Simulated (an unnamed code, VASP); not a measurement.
**Two plane-wave programs on TaN**

INCAR

```
PREC = Accurate
ENCUT = 520
EDIFF = 1E-6
ISMEAR = 0
SIGMA = 0.15
LREAL = False
LASPH = True
NELM = 60
ALGO = Normal
ISIF = 2
LWAVE = False
LCHARG = True
GGA = PE
LELF = True
LVHAR = True
NBANDS = 15
```

Contents of KPOINTS:

```
Automatic mesh
0
Gamma
  18 18 16
```

Contents of POSCAR:

```
TaN
1.0
    2.8617000000      0.0000000000      0.0000000000
   -1.4308500000      2.4783048980      0.0000000000
    0.0000000000      0.0000000000      3.0137000000
Ta N
1 1
Direct
    0.3333333333      0.6666666667      0.5000000000
    0.0000000000      0.0000000000      0.0000000000
```

Input for the unnamed code:

```yaml
crystal:
  lattice:
    - [2.8617, 0.0, 0.0]
    - [-1.43085, 2.478304898, 0.0]
    - [0.0, 0.0, 3.0137]
  atoms:
    - { symbol: Ta, position: [0.3333333333, 0.6666666667, 0.5] }
    - { symbol: "N", position: [0.0, 0.0, 0.0] }
basis:
  ecutwfc: 520.0
kpoints:
  mp_grid: { grid: [18, 18, 16] }
hamiltonian:
  xc: pbe
scf:
  occupations: { method: gaussian, width: 0.15 }
output:
  forces: true
  stress: true
  eigenvalues: true
  write_density: true
  write_potential: true
  elf: true
  volumetric_format: npy
```

Alike in both runs: task single point; functional PBE; k mesh 18 × 18 × 16; occupations gaussian, width 0.15 eV; no spin polarisation.

```csv
,VASP,unnamed code
version,VASP 6.6.1,unnamed code
potentials or method,"VASP PAW PBE potentials, release 64 (Ta_pv, N)","scalar-relativistic, plane waves, PAW"
plane-wave cutoff (eV),520,520
valence electrons in the cell,16,18
```

|  | VASP | unnamed code | unnamed code less VASP |
| --- | --- | --- | --- |
| gap on the k mesh at the Fermi level (eV) | none | none | - |
| pressure (GPa) | 7.6 | 6.8 | -0.73 |
| traceless stress, the component that is largest in VASP (GPa) | -29.15 | -29.25 | -0.107 |

A gap of «none» marks a metal or a gap that the smearing closes. VASP's potentials hold 16 valence electrons a cell and the unnamed code's 18, so a difference there can come from the potentials and not from the codes.

Spin-orbit coupling is off throughout.

Run times:

|  | unnamed code | VASP |
| --- | --- | --- |
| wall time | 14 s | not given |
| run on | 1 thread | 1 core |
| processor | Arm Neoverse V1 | Intel Xeon 6975P-C (Granite Rapids) |
| launch command | `dft run input.yaml --threads 1 --pin off --max-ram 2048MiB --backend cpu --events-out ev --progress --plain --runs-dir out` | `mpirun -np 1 vasp_std > vasp.out` |

Each time is that of a single run on a host shared with other jobs, which can slow it. A run may also have computed things that aren't shown. The unnamed code was a development build.
